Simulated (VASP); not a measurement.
# Fe (P6_3/mmc) in VASP: vibrations by perturbation theory with PBEsol

Aim: the vibrations by perturbation theory of Fe with PBEsol.

Everything below comes from runs of VASP 6.6.1. Logs are shortened: lines on timing, memory, paths and dates and some standing lists are left out, and cuts for length are marked.

### 1 The cell of the first run

Symmetry: P6_3/mmc, No. 194, hexagonal system. The conventional cell has a = 2.434 Å, b = 2.434 Å, c = 3.842 Å, α = 90.00°, β = 90.00°, γ = 120.00°. Within 3.1 Å of Fe (site symmetry -6m2) lie 12 Fe at 2.38 to 2.43 Å.

This isn't the form of Fe at room conditions, which is bcc.

### 2 Vibrations by perturbation theory, PBEsol, collinear spin, ferromagnetic start

INCAR

```
PREC = Accurate
ENCUT = 520
EDIFF = 1E-8
ISMEAR = -1
SIGMA = 0.05
LREAL = F
LASPH = T
NELM = 150
ALGO = Normal
ISIF = 2
LWAVE = F
LCHARG = F
ISPIN = 2
MAGMOM = 3 3
LORBIT = 11
LMAXMIX = 4
GGA = PS
NBANDS = 19
IBRION = 8
NSW = 1
```

KPOINTS

```
regular mesh
0
Gamma
  10 10 6
```

POSCAR

```
Fe
1.0
    2.4341575853      0.0000000000      0.0000000000
   -1.2170787927      2.1080423057      0.0000000000
    0.0000000000      0.0000000000      3.8419344700
Fe
2
Direct
    0.6666666667      0.3333333333      0.7500000000
    0.3333333333      0.6666666667      0.2500000000
```

Potentials or basis: VASP PAW PBE potentials, release 64 (Fe).

On the command line:

```bash
$ cat potpaw_PBE.64/Fe/POTCAR > POTCAR
$ mpirun -np 1 vasp_std > vasp.out
```

OUTCAR:

```text
PREC = Accurate
   ENCUT = 520
   EDIFF = 1E-8
   ISMEAR = -1
   LREAL = F
   LASPH = T
   NELM = 150
   ISIF = 2
   ISPIN = 2
   LORBIT = 11
   GGA = PS
   IBRION = 8
   NSW = 1

 ion  position               nearest neighbor table
   1  0.667  0.333  0.750-   2 2.38   2 2.38   2 2.38   2 2.38   2 2.38   2 2.38
   2  0.333  0.667  0.250-   1 2.38   1 2.38   1 2.38   1 2.38   1 2.38   1 2.38

  LATTYP: Found a hexagonal cell.
 ALAT       =     2.4341575853
 C/A-ratio  =     1.5783425417

  Lattice vectors:

 A1 = (   2.4341575853,   0.0000000000,   0.0000000000)
 A2 = (  -1.2170787927,   2.1080423057,   0.0000000000)
 A3 = (   0.0000000000,   0.0000000000,   3.8419344700)

Analysis of symmetry for initial positions (statically):
=====================================================================
 Subroutine PRICEL returns:
 Original cell was already a primitive cell.

 Routine SETGRP: Setting up the symmetry group for a
 hexagonal supercell.

 Subroutine GETGRP returns: Found 24 space group operations
 (whereof 12 operations were pure point group operations)
 out of a pool of 24 trial point group operations.

The static configuration has the point symmetry D_3d.
 The point group associated with its full space group is D_6h.

Analysis of symmetry for dynamics (positions and initial velocities):
=====================================================================
 Subroutine PRICEL returns:
 Original cell was already a primitive cell.

 Routine SETGRP: Setting up the symmetry group for a
 hexagonal supercell.

 Subroutine GETGRP returns: Found 24 space group operations
 (whereof 12 operations were pure point group operations)
 out of a pool of 24 trial point group operations.

The dynamic configuration has the point symmetry D_3d.
 The point group associated with its full space group is D_6h.

Analysis of structural, dynamic, and magnetic symmetry:
=====================================================================
 Subroutine PRICEL returns:
 Original cell was already a primitive cell.

 Routine SETGRP: Setting up the symmetry group for a
 hexagonal supercell.

 Subroutine GETGRP returns: Found 24 space group operations
 (whereof 12 operations were pure point group operations)
 out of a pool of 24 trial point group operations.

The overall configuration has the point symmetry D_3d.
 The point group associated with its full space group is D_6h.

 Subroutine INISYM returns: Found 24 space group operations
 (whereof 12 operations are pure point group operations),
 and found     1 'primitive' translations

----------------------------------------------------------------------------------------

                                     Primitive cell

  volume of cell :      19.7141

  direct lattice vectors                    reciprocal lattice vectors
     2.434157585  0.000000000  0.000000000     0.410819746  0.237186891  0.000000000
    -1.217078793  2.108042306  0.000000000     0.000000000  0.474373781  0.000000000
     0.000000000  0.000000000  3.841934470     0.000000000  0.000000000  0.260285543

  length of vectors
     2.434157585  2.434157585  3.841934470     0.474373781  0.474373781  0.260285543

  position of ions in fractional coordinates (direct lattice)
     0.666666667  0.333333333  0.750000000
     0.333333333  0.666666667  0.250000000

  ion indices of the primitive-cell ions
   primitive index   ion index
                 1           1
                 2           2

----------------------------------------------------------------------------------------

 KPOINTS: regular mesh

Automatic generation of k-mesh.
 Grid dimensions read from file:
 generate k-points for:   10   10    6

 Generating k-lattice:

  Cartesian coordinates                     Fractional coordinates (reciprocal lattice)
     0.041081975  0.023718689  0.000000000     0.100000000  0.000000000  0.000000000
     0.000000000  0.047437378  0.000000000     0.000000000  0.100000000  0.000000000
     0.000000000  0.000000000  0.043380924     0.000000000  0.000000000  0.166666667

  Length of vectors
     0.047437378  0.047437378  0.043380924

  Shift w.r.t. Gamma in fractional coordinates (k-lattice)
     0.000000000  0.000000000  0.000000000

 Subroutine IBZKPT returns following result:
[... 66 lines left out ...]
   IALGO  =     38    algorithm
   IMIX   =      4    mixing-type and parameters
     AMIX     =   0.40;   BMIX     =  1.00
     AMIX_MAG =   1.60;   BMIX_MAG =  1.00
  volume/ion in A,a.u.               =       9.86        66.52
  Fermi-wavevector in a.u.,A,eV,Ry     =   1.527058  2.885721 31.727505  2.331906
  Thomas-Fermi vector in A             =   2.635006
   LORBIT       =     11    0 simple, 1 ext, 2 COOP (PROOUT), +10 PAW based schemes
   GGA     = PS    functional components
   LHFCALC =     F    Hartree Fock is set to
   AEXX    =    0.0000 exact exchange contribution
   IVDW    =     0    specifies the selected vdW correction
   LEPSILON=     F    determine dielectric tensor
   LRPA    =     F    only Hartree local field effects (RPA)
 spin polarized calculation
  energy-cutoff  :      520.00
  volume of cell :       19.71
 maximum number of plane-waves:       546
   NGX =  9   NGY =  9   NGZ = 15

--------------------------------------- Ionic step        1  -------------------------------------------

 number of electron      16.0000009 magnetization       0.0001700

 number of electron      16.0000009 magnetization      -0.0000208

 Free energy of the ion-electron system (eV)
  ---------------------------------------------------
  ext. energy  EPLUGINS =         0.00000000
  ---------------------------------------------------
  free energy    TOTEN  =       -17.86828797 eV

  energy without entropy =      -17.84474841  energy(sigma->0) =      -17.85651819

 E-fermi :   7.1419     XC(G=0): -14.1473

 val. band max:        7.0632346982   @ k =   0.3000   0.0000   0.1667
 cond. band min:       7.1459865610   @ k =   0.1000   0.1000   0.3333
 fundamental gap:      0.0827518628
 Fermi energy:         7.1418808721

 spin component 1

 k-point     1 :       0.0000    0.0000    0.0000
  band No.  band energies     occupation
      1      -2.0271      1.00000
      2       1.9619      1.00000
      3       5.3909      1.00000
      4       5.3909      1.00000
      5       5.5289      1.00000
      6       5.8869      1.00000
[... 517 lines left out ...]
     18      28.1209      0.00000
     19      33.3964      0.00000

 [... further k-points ...]

 spin component 2

 k-point     1 :       0.0000    0.0000    0.0000
  band No.  band energies     occupation
      1      -2.0271      1.00000
      2       1.9619      1.00000
      3       5.3909      1.00000
      4       5.3909      1.00000
      5       5.5288      1.00000
      6       5.8869      1.00000
[... 520 lines left out ...]
 [... further k-points ...]
[... 5 lines left out ...]
  --------------------------------------------------------------------------------------
  -------------------------------------------------------------------------------------
  Total       -0.1508458     -0.1508458     -0.3285117      0.0000000      0.0000000      0.0000000
  in kB      -12.2593055    -12.2593055    -26.6982925      0.0000000      0.0000000      0.0000000
  external PRESSURE =     -17.0723012 kB  Pullay stress =       0.0000000 kB

 VOLUME and BASIS-vectors are now :
 -----------------------------------------------------------------------------
  energy-cutoff  :      520.00
  volume of cell :       19.71
      direct lattice vectors                 reciprocal lattice vectors
     2.434157585  0.000000000  0.000000000     0.410819746  0.237186891  0.000000000
    -1.217078793  2.108042306  0.000000000     0.000000000  0.474373781  0.000000000
     0.000000000  0.000000000  3.841934470     0.000000000  0.000000000  0.260285543

 POSITION                                       TOTAL-FORCE (eV/Angst)
 -----------------------------------------------------------------------------------
      1.21708      0.70268      2.88145         0.000000     -0.000000      0.000000
     -0.00000      1.40536      0.96048        -0.000000      0.000000      0.000000
 -----------------------------------------------------------------------------------
    total drift:                                0.000000     -0.000000     -0.000000

  FREE ENERGIE OF THE ION-ELECTRON SYSTEM (eV)
  ---------------------------------------------------
  free  energy   TOTEN  =       -17.8682879719 eV

  energy  without entropy=      -17.8447484123  energy(sigma->0) =      -17.85651819

[... ionic steps 2 to 3 ...]

--------------------------------------- Ionic step        4  -------------------------------------------

------------------------ aborting loop because EDIFF is reached ----------------------------------------

[... ionic steps 5 to 5 ...]

--------------------------------------- Ionic step        6  -------------------------------------------

 Free energy of the ion-electron system (eV)
  ---------------------------------------------------
  ---------------------------------------------------
  free energy    TOTEN  =        -0.17437294 eV

  energy without entropy =       -0.17437294

------------------------ aborting loop because EDIFF is reached ----------------------------------------

 INTERNAL STRAIN TENSOR  FOR ION    1  DIRECTION 3   (eV/Angst):
 -----------------------------------------------------------------------------
     0.05595 -0.00000 -0.00000
    -0.00000  0.05595  0.00000
    -0.00000  0.00000 -0.10539

 INTERNAL STRAIN TENSOR FOR ION    2 for displacements in x,y,z  (eV/Angst):
          X           Y           Z          XY          YZ          ZX
  --------------------------------------------------------------------------------
  x     0.00000    -0.00000    -0.00000    -2.46891     0.00000     0.00000
  y    -2.46891     2.46891    -0.00000    -0.00000     0.00000     0.00000
  z    -0.00000     0.00000     0.00000    -0.00000    -0.00000     0.00000

 SECOND DERIVATIVES (NOT SYMMETRIZED)
 ------------------------------------
               1X          1Y          1Z          2X          2Y          2Z
  1X    -6.149438    0.000000    0.000000    6.149438   -0.000000    0.000000
  1Y     0.000000   -6.149438    0.000000   -0.000000    6.149438    0.000000
  1Z     0.000000   -0.000000  -10.532806    0.000000    0.000000   10.532806
  2X     6.149438   -0.000000    0.000000   -6.149438    0.000000    0.000000
  2Y    -0.000000    6.149438    0.000000    0.000000   -6.149438    0.000000
  2Z     0.000000    0.000000   10.532806    0.000000   -0.000000  -10.532806

 Eigenvectors and eigenvalues of the dynamical matrix
 ----------------------------------------------------

   1 f  =    9.601473 THz    60.327832 2PiTHz  320.270654 cm-1    39.708482 meV
             X         Y         Z           dx          dy          dz
      1.217079  0.702681  2.881451     0.000000    0.000000    0.707107
     -0.000000  1.405362  0.960484     0.000000    0.000000   -0.707107
[... 11 lines left out ...]
   4 f  =    0.000000 THz     0.000000 2PiTHz    0.000002 cm-1     0.000000 meV
             X         Y         Z           dx          dy          dz
      1.217079  0.702681  2.881451    -0.224847    0.636643    0.210070
     -0.000000  1.405362  0.960484    -0.224847    0.636643    0.210070

   5 f/i=    0.000000 THz     0.000000 2PiTHz    0.000003 cm-1     0.000000 meV
             X         Y         Z           dx          dy          dz
      1.217079  0.702681  2.881451     0.668016    0.194071    0.126848
     -0.000000  1.405362  0.960484     0.668016    0.194071    0.126848

   6 f/i=    0.000000 THz     0.000001 2PiTHz    0.000005 cm-1     0.000001 meV
             X         Y         Z           dx          dy          dz
      1.217079  0.702681  2.881451    -0.056552   -0.238792    0.663159
     -0.000000  1.405362  0.960484    -0.056552   -0.238792    0.663159

--------------------------------------------------------------------------------------------------------

 ELASTIC MODULI CONTR FROM IONIC RELAXATION (kBar)
 Direction    XX          YY          ZZ          XY          YZ          ZX
 --------------------------------------------------------------------------------
 XX         -80.5576     80.5576     -0.0000      0.0000     -0.0000      0.0000
 YY          80.5576    -80.5576      0.0000      0.0000      0.0000     -0.0000
 ZZ          -0.0000      0.0000     -0.0000     -0.0000      0.0000     -0.0000
 XY           0.0000      0.0000     -0.0000    -80.5576     -0.0000      0.0000
 YZ          -0.0000      0.0000      0.0000     -0.0000     -0.0000      0.0000
 ZX           0.0000     -0.0000     -0.0000      0.0000      0.0000     -0.0000
 --------------------------------------------------------------------------------

 total charge

# of ion       s       p       d       tot
------------------------------------------
    1        0.555   0.676   6.374   7.605
    2        0.555   0.676   6.374   7.605
--------------------------------------------------
tot          1.110   1.351  12.748  15.209

 magnetization (x)

# of ion       s       p       d       tot
------------------------------------------
    1        0.000   0.000  -0.000  -0.000
    2        0.000   0.000  -0.000  -0.000
--------------------------------------------------
tot          0.000   0.000  -0.000  -0.000
```

Run time: 13 min. Hardware: 1 thread of AMD EPYC 7R43 (Zen 3), shared host; peak memory 0.32 GiB.

What came out:

```yaml
Net_moment: 0.00 μB per cell
Valence_electrons_inside_the_program's_atomic_spheres: Fe 7.61
Highest_phonon_frequency_at_Γ: 320 cm⁻¹
```

Phonon frequencies in cm⁻¹ (negative: imaginary):
```csv
q point,frequencies
"(0.000, 0.000, 0.000)",0 0 0 245 245 320
```

Caveat: the cell stands under pressure or tension, which shifts response properties; the moments typed at the start vanished in this run; the PAW data sets were made with another functional, which shifts forces and pressure a little.
